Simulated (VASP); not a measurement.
Input of a VASP 6.6.1 run:

The input INCAR:

```
ALGO = Normal
EDIFF = 1E-6
ENCUT = 600
GGA = CA
GGA_COMPAT = False
ISIF = 2
ISMEAR = 0
LASPH = True
LCHARG = True
LELF = True
LREAL = False
LVHAR = True
LWAVE = False
NBANDS = 16
NELM = 120
PREC = Accurate
SIGMA = 0.05
```

KPOINTS

```
k-points
0
Gamma
  12 12 6
```

POSCAR

```
BN
1.0
    2.3745324019      0.0000000000      0.0000000000
   -1.1872662010      2.0564053822      0.0000000000
    0.0000000000      0.0000000000      4.7148715373
B N
2 2
Direct
    0.6666666667      0.3333333333      1.0266534510
    0.3333333333      0.6666666667      0.5266534510
    0.6666666667      0.3333333333      0.6252912690
    0.3333333333      0.6666666667      0.1252912690
```

Potentials or basis: VASP PAW LDA potentials, release 64 (B, N).

Command:

```console
$ cat potpaw_LDA.64/B/POTCAR potpaw_LDA.64/N/POTCAR > POTCAR
$ mpirun -np 1 vasp_std > vasp.out
```

Question: Predict the largest force.

Answer: 0.149 eV/Å.

Question: Predict the band gap on the k mesh.

Answer: 3.76 eV.

Question: Estimate the pressure.

Answer: 34.9 GPa.

Forces on the atoms (eV/Å):
```
B    0.000  0.000 -0.149
B    0.000  0.000 -0.149
N    0.000  0.000  0.149
N    0.000  0.000  0.149
```

Caveat: the stress differs along the axes, from -55 to 80 GPa. A k mesh can miss the band edges.

Cost: the LDA single point behind this (4 atoms in its input) needed 22 s on one MPI rank of Intel Xeon 8481C. The host was shared, so the time is rough.
